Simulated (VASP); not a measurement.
# CmIr2 (Fd-3m) in VASP: a series of runs, part 2 of 2

VASP 6.6.1. Earlier steps stand in the parts before.

## 3. Single point, PBE+U, collinear spin

POSCAR reads:

```
CmIr2
1.0
    0.0000000000      3.7388793800      3.7388793800
    3.7388793800      0.0000000000      3.7388793800
    3.7388793800      3.7388793800      0.0000000000
Ir Cm
4 2
Direct
    0.6250000000      0.6250000000      0.6250000000
    0.1250000000      0.6250000000      0.6250000000
    0.6250000000      0.6250000000      0.1250000000
    0.6250000000      0.1250000000      0.6250000000
    0.0000000000      0.0000000000      0.0000000000
    0.2500000000      0.2500000000      0.2500000000
```

INCAR.step1 reads:

```
ALGO     = Normal         # electronic algorithm
EDIFF    = 1E-6           # SCF threshold, eV
ENCUT    = 400            # plane-wave cutoff, eV
GGA      = PE             # functional
GGA_COMPAT= F            
ISIF     = 2              # what is computed and relaxed
ISMEAR   = -1             # smearing method
ISPIN    = 2              # spin polarisation
LASPH    = T              # aspherical terms in the spheres
LCHARG   = T              # write CHGCAR
LDAU     = T              # DFT+U
LDAUJ    = 0 0          
LDAUL    = 2 3            # shell
LDAUPRINT= 1            
LDAUTYPE = 2            
LDAUU    = 1.65 4.85      # U, eV
LMAXMIX  = 6              # l up to which the mixer works
LORBIT   = 11             # projections on sites
LREAL    = F              # projectors in reciprocal space
LWAVE    = F              # write WAVECAR
MAGMOM   = 1 -1 1 -1 7 -7 # initial moments
NBANDS   = 49             # bands
NEDOS    = 2001           # points of the DOS
NELM     = 200            # most SCF steps
PREC     = Accurate       # precision mode
SIGMA    = 0.1            # smearing width, eV
```

KPOINTS.step1 reads:

```
k-points
0
Gamma
  6 6 6
```

INCAR.step2 reads:

```
ALGO     = Normal         # electronic algorithm
EDIFF    = 1E-6           # SCF threshold, eV
ENCUT    = 400            # plane-wave cutoff, eV
GGA      = PE             # functional
GGA_COMPAT= F            
ICHARG   = 11             # starting density
ISIF     = 2              # what is computed and relaxed
ISMEAR   = -5             # smearing method
ISPIN    = 2              # spin polarisation
LASPH    = T              # aspherical terms in the spheres
LCHARG   = F              # write CHGCAR
LDAU     = T              # DFT+U
LDAUJ    = 0 0          
LDAUL    = 2 3            # shell
LDAUPRINT= 1            
LDAUTYPE = 2            
LDAUU    = 1.65 4.85      # U, eV
LMAXMIX  = 6              # l up to which the mixer works
LORBIT   = 11             # projections on sites
LREAL    = F              # projectors in reciprocal space
LWAVE    = F              # write WAVECAR
MAGMOM   = 1 -1 1 -1 7 -7 # initial moments
NEDOS    = 2001           # points of the DOS
NELM     = 200            # most SCF steps
PREC     = Accurate       # precision mode
SIGMA    = 0.1            # smearing width, eV
```

KPOINTS.step2 reads:

```
k-points
0
Gamma
  9 9 9
```

Potentials or basis: VASP PAW PBE potentials, release 64 (Ir, Cm).

On the command line:

```console
cat potpaw_PBE.64/Ir/POTCAR potpaw_PBE.64/Cm/POTCAR > POTCAR
cp INCAR.step1 INCAR
cp KPOINTS.step1 KPOINTS
mpirun -np 1 vasp_std > vasp.out
cp INCAR.step2 INCAR
cp KPOINTS.step2 KPOINTS
mpirun -np 1 vasp_std > vasp.out
```

OUTCAR:

```text
EDIFF = 1E-6
   ENCUT = 400
   GGA = PE
   ICHARG = 11
   ISIF = 2
   ISMEAR = -5
   ISPIN = 2
   LASPH = T
   LORBIT = 11
   LREAL = F
   NELM = 200
   PREC = Accurate

 ion  position               nearest neighbor table
   1  0.625  0.625  0.625-   2 2.64   3 2.64   4 2.64   3 2.64   4 2.64   2 2.64   6 3.10   5 3.10
                             6 3.10   5 3.10   6 3.10   5 3.10
   2  0.125  0.625  0.625-   1 2.64   3 2.64   4 2.64   1 2.64   3 2.64   4 2.64   5 3.10   6 3.10
                             5 3.10   5 3.10   6 3.10   6 3.10
   3  0.625  0.625  0.125-   1 2.64   1 2.64   2 2.64   4 2.64   4 2.64   2 2.64   6 3.10   5 3.10
                             6 3.10   5 3.10   6 3.10   5 3.10
[... 2680 lines left out ...]
      2.80416      2.80416      4.67360         0.000002      0.000002     -0.000005
      2.80416      4.67360      2.80416        -0.000002      0.000002     -0.000005
      0.00000      0.00000      0.00000         0.000000      0.000000      0.000010
      1.86944      1.86944      1.86944        -0.000000     -0.000000      0.000010
 -----------------------------------------------------------------------------------
    total drift:                               -0.000000     -0.000000     -0.000005

  FREE ENERGIE OF THE ION-ELECTRON SYSTEM (eV)
  ---------------------------------------------------
  free  energy   TOTEN  =       -66.8502137251 eV

  energy  without entropy=      -66.8502137251  energy(sigma->0) =      -66.85021373

 total charge

# of ion       s       p       d       f       tot
--------------------------------------------------
    1        0.743   0.613   7.255   0.000   8.611
    2        0.743   0.613   7.255   0.000   8.611
    3        0.743   0.613   7.255   0.000   8.611
    4        0.743   0.613   7.255   0.000   8.611
    5        2.195   6.293   0.910   7.020  16.418
    6        2.195   6.293   0.910   7.020  16.418
--------------------------------------------------
tot          7.362  15.038  30.841  14.040  67.280

 magnetization (x)

# of ion       s       p       d       f       tot
--------------------------------------------------
    1       -0.000  -0.000  -0.000   0.000  -0.000
    2        0.000   0.000   0.000   0.000   0.000
    3       -0.000  -0.000  -0.000   0.000  -0.000
    4        0.000   0.000   0.000   0.000   0.000
    5        0.025  -0.075   0.155   6.823   6.928
    6       -0.025   0.075  -0.155  -6.823  -6.928
--------------------------------------------------
tot          0.000   0.000   0.000   0.000   0.000
```

OUTCAR.step1:

```text
EDIFF = 1E-6
   ENCUT = 400
   GGA = PE
   ISIF = 2
   ISMEAR = -1
   ISPIN = 2
   LASPH = T
   LORBIT = 11
   LREAL = F
[... 2955 lines left out ...]
    6        2.196   6.294   0.911   7.020  16.421
--------------------------------------------------
tot          7.365  15.043  30.828  14.041  67.277

 magnetization (x)

# of ion       s       p       d       f       tot
--------------------------------------------------
    1        0.000   0.000   0.000   0.000   0.000
    2       -0.000  -0.000  -0.000   0.000  -0.000
    3        0.000   0.000   0.000   0.000   0.000
    4       -0.000  -0.000  -0.000   0.000  -0.000
    5        0.025  -0.075   0.155   6.822   6.928
    6       -0.025   0.075  -0.155  -6.822  -6.928
--------------------------------------------------
tot          0.000   0.000   0.000   0.000   0.000
```

OSZICAR.step1:

```text
N       E                     dE             d eps       ncg     rms          rms(c)
DAV:   1     0.676231565223E+03    0.67623E+03   -0.25924E+04  5880   0.161E+03
[... 33 lines left out ...]
DAV:  35    -0.668898295851E+02    0.21225E-03   -0.22528E-04  8670   0.252E-01    0.267E-01
DAV:  36    -0.668897645859E+02    0.64999E-04   -0.11216E-04 10787   0.118E-01    0.155E-01
DAV:  37    -0.668897252814E+02    0.39304E-04   -0.45347E-05  9369   0.785E-02    0.115E-01
DAV:  38    -0.668896892625E+02    0.36019E-04   -0.53629E-05  9776   0.108E-01    0.853E-02
DAV:  39    -0.668896820927E+02    0.71698E-05   -0.30677E-05 10277   0.426E-02    0.204E-02
DAV:  40    -0.668896792063E+02    0.28864E-05   -0.31157E-06  6870   0.266E-02    0.235E-02
DAV:  41    -0.668896791552E+02    0.51020E-07   -0.29201E-06  5545   0.113E-02
   1 F= -.66889679E+02 E0= -.66827737E+02  d E =-.123885E+00  mag=    -0.0000
```

Run time: 30 min. Hardware: 1 thread of Intel Xeon 8259CL, shared host; peak memory 0.49 GiB.

What came out:

| Quantity | Value |
| --- | --- |
| Net moment | 0.00 μB per cell |
| Site moments | Ir -0.00, +0.00 (each value once); Cm +6.93, -6.93 μB |
| Valence electrons inside the program's atomic spheres | Ir 8.61; Cm 16.42 |

Levels at points of the mesh, in eV from the Fermi level:
Spin up:
```
           k point  band 33  band 34  band 35  band 36  band 37  band 38  band 39  band 40
(0.00, 0.00, 0.00)    -0.81    -0.69    -0.69     0.63     0.63     0.63     1.23     2.42
```
Spin down:
```tsv
k point	band 32	band 33	band 34	band 35	band 36	band 37	band 38	band 39	band 40	band 41
(0.00, 0.00, 0.00)	-0.81	-0.81	-0.69	-0.69	0.63	0.63	0.63	1.23	2.42	2.42
```

Eigenvalues of the final occupation matrices:
| site | spin | trace | eigenvalues |
| --- | --- | --- | --- |
| site 1 d | 1 | 3.66 | 0.68 0.68 0.74 0.78 0.78 |
| site 1 d | 2 | 3.66 | 0.68 0.68 0.74 0.78 0.78 |
| site 2 d | 1 | 3.66 | 0.68 0.68 0.74 0.78 0.78 |
| site 2 d | 2 | 3.66 | 0.68 0.68 0.74 0.78 0.78 |
| site 3 d | 1 | 3.66 | 0.68 0.68 0.74 0.78 0.78 |
| site 3 d | 2 | 3.66 | 0.68 0.68 0.74 0.78 0.78 |
| site 4 d | 1 | 3.66 | 0.68 0.68 0.74 0.78 0.78 |
| site 4 d | 2 | 3.66 | 0.68 0.68 0.74 0.78 0.78 |
| site 5 f | 1 | 6.94 | 0.99 0.99 0.99 0.99 0.99 0.99 0.99 |
| site 5 f | 2 | 0.10 | 0.01 0.02 0.02 0.02 0.02 0.02 0.02 |
| site 6 f | 1 | 0.10 | 0.01 0.02 0.02 0.02 0.02 0.02 0.02 |
| site 6 f | 2 | 6.94 | 0.99 0.99 0.99 0.99 0.99 0.99 0.99 |

Caveat: the magnetic or orbital state may not be the lowest; spin-orbit coupling is left out, which moves the levels of the heavy elements; the U is typed as a test and isn't derived for this compound.
